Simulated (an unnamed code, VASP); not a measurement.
**Two plane-wave programs on SiRu**

POSCAR

```
SiRu
1.0
    2.9365202287      0.0000000000      0.0000000000
    0.0000000000      2.9365202287      0.0000000000
    0.0000000000      0.0000000000      2.9365202287
Si Ru
1 1
Direct
    0.5000000000      0.5000000000      0.5000000000
    0.0000000000      0.0000000000      0.0000000000
```

File INCAR.step1:

```
SYSTEM = SiRu
ALGO = Normal ; EDIFF = 1E-5
ENCUT = 550 ; GGA = PE
GGA_COMPAT = .False. ; ISMEAR = 0
LASPH = .True. ; LCHARG = .False.
LREAL = .False. ; LWAVE = .True.
NBANDS = 16 ; NELM = 120
PREC = Accurate ; SIGMA = 0.1
```

INCAR.step2

```
SYSTEM = SiRu
ALGO = Normal ; EDIFF = 1E-6
ENCUT = 550 ; GGA_COMPAT = .False.
ISIF = 2 ; ISMEAR = 0
ISTART = 1 ; LASPH = .True.
LCHARG = .False. ; LMIXTAU = .True.
LREAL = .False. ; LWAVE = .False.
METAGGA = R2SCAN ; NBANDS = 16
NELM = 120 ; PREC = Accurate
SIGMA = 0.1
```

The input KPOINTS:

```
k-points
0
Gamma
  18 18 18
  0 0 0
```

Input for the unnamed code:

```yaml
crystal:
  lattice:
    - [2.9365202287, 0.0, 0.0]
    - [0.0, 2.9365202287, 0.0]
    - [0.0, 0.0, 2.9365202287]
  atoms:
    - { symbol: Si, position: [0.5, 0.5, 0.5] }
    - { symbol: Ru, position: [0.0, 0.0, 0.0] }
basis:
  ecutwfc: 500
kpoints:
  mp_grid: { grid: [18, 18, 18] }
  band_path:
    path:
      - [[0.0, 0.0, 0.0], [0.0, 0.5, 0.0], [0.5, 0.5, 0.0], [0.0, 0.0, 0.0], [0.5, 0.5, 0.5], [0.0, 0.5, 0.0]]
      - [[0.5, 0.5, 0.5], [0.5, 0.5, 0.0]]
    npoints: 14
hamiltonian:
  xc: r2scan
scf:
  occupations: { method: gaussian, width: 0.1 }
  n_extra_bands: 6
output:
  forces: true
  stress: true
  eigenvalues: true
  populations: true
  dos: { projected: true, de: 0.02, nscf_kmesh: { grid: [22, 22, 22] } }
  bader: true
```

Alike in both runs: task single point; functional r2SCAN; k mesh 18 × 18 × 18; occupations gaussian, width 0.1 eV; no spin polarisation.

|  | VASP | unnamed code |
| --- | --- | --- |
| version | VASP 6.6.1 | unnamed code |
| potentials or method | VASP PAW PBE potentials, release 64 (Si, Ru_pv) | scalar-relativistic, plane waves, PAW |
| plane-wave cutoff (eV) | 550 | 500 |
| valence electrons in the cell | 18 | 20 |

```csv
,VASP,unnamed code,unnamed code less VASP
gap on the k mesh at the Fermi level (eV),none,none,-
pressure (GPa),-5.4,-6.1,-0.73
```

VASP's potentials were made for PBE, not for r2SCAN. A gap of «none» marks a metal or a gap that the smearing closes. VASP's potentials hold 18 valence electrons a cell and the unnamed code's 20, so a difference there can come from the potentials and not from the codes.

Time and hardware:

- unnamed code: 19 s of wall time on 1 thread of an AMD EPYC 9R45 (Zen 5), started by `dft run input.yaml --threads 1 --pin off --max-ram 2560MiB --backend cpu --events-out ev --progress --plain --runs-dir out`.

Each run was timed once on a host shared with other jobs, which can slow it. A run may also have computed things that aren't shown. The unnamed code was a development build. These times show the scale of the cost.
